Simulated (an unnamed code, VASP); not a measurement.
# Se: VASP beside the unnamed code

File INCAR:

```
SYSTEM = Se
PREC = Accurate ; ENCUT = 600
EDIFF = 1E-7 ; ISMEAR = 0
SIGMA = 0.1 ; LREAL = .False.
LASPH = .True. ; NELM = 60
ALGO = Normal ; ISIF = 3
LWAVE = .False. ; LCHARG = .False.
GGA = PE ; IBRION = 2
NSW = 90 ; EDIFFG = -0.04
```

KPOINTS

```
regular mesh
0
Gamma
  6 6 6
  0 0 0
```

POSCAR

```
Se
1.0
   -2.2601148900      2.2601148900      5.4503532500
    2.2601148900     -2.2601148900      5.4503532500
    2.2601148900      2.2601148900     -5.4503532500
Se
6
Direct
    0.7872112300      0.7872112300      0.0000000000
    0.5372112300      0.0372112300      0.5000000000
    0.9627887700      0.4627887700      0.5000000000
    0.2127887700      0.2127887700      0.0000000000
    0.0000000000      0.0000000000      0.0000000000
    0.7500000000      0.2500000000      0.5000000000
```

Input for the unnamed code:

```yaml
crystal:
  lattice:
    - [-2.26011489, 2.26011489, 5.45035325]
    - [2.26011489, -2.26011489, 5.45035325]
    - [2.26011489, 2.26011489, -5.45035325]
  atoms:
    - { symbol: Se, position: [0.78721123, 0.78721123, 0.0] }
    - { symbol: Se, position: [0.53721123, 0.03721123, 0.5] }
    - { symbol: Se, position: [0.96278877, 0.46278877, 0.5] }
    - { symbol: Se, position: [0.21278877, 0.21278877, 0.0] }
    - { symbol: Se, position: [0.0, 0.0, 0.0] }
    - { symbol: Se, position: [0.75, 0.25, 0.5] }
basis:
  ecutwfc: 420
kpoints:
  mp_grid: { grid: [6, 6, 6] }
hamiltonian:
  xc: pbe
scf:
  occupations: { method: gaussian, width: 0.1 }
  lower_state_search: "off"
output:
  forces: true
  stress: true
  eigenvalues: true
relax:
  adjacent_minimum: "off"
  f_tol: 0.04
  max_steps: 70
  cell: { stress_tol: 0.4 }
```

Alike in both runs: task relaxation of cell and atoms; functional PBE; k mesh 6 × 6 × 6; occupations gaussian, width 0.1 eV; no spin polarisation.

|  | VASP | unnamed code |
| --- | --- | --- |
| version | VASP 6.6.1 | unnamed code |
| potentials or method | VASP PAW PBE potentials, release 64 (Se), cutoff 600 eV | scalar-relativistic, plane waves, PAW |
| valence electrons in the cell | 36 | 96 |

|  | VASP | unnamed code | unnamed code less VASP |
| --- | --- | --- | --- |
| gap on the k mesh at the Fermi level, each at its own relaxed structure (eV) | none | none | - |
| relaxed volume (Å³/atom) | 24.54 | 24.38 | -0.162 |
| relaxed cell length with the largest relative difference (Å) | 6.375 | 6.358 | -0.0174 |

A gap of «none» marks a metal or a gap that the smearing closes. VASP's potentials hold 36 valence electrons a cell and the unnamed code's 96, so a difference there can come from the potentials and not from the codes.

Noted on VASP's run: the volume moved by over 15 %.

Time and hardware:

|  | VASP | unnamed code |
| --- | --- | --- |
| wall time | not given | 174 s |
| run on | 1 core | 1 thread |
| processor | AMD EPYC 9R45 (Zen 5) | Arm Neoverse V1 |
| launch command | `mpirun -np 1 vasp_std > vasp.out` | `dft run input.yaml --threads 1 --pin off --max-ram 2560MiB --backend cpu --events-out ev --progress --plain --runs-dir out` |

Each time is that of a single run on a shared host, so it is rough. The unnamed code's time covers its whole relaxation, of 13 steps. The unnamed code was a development build.
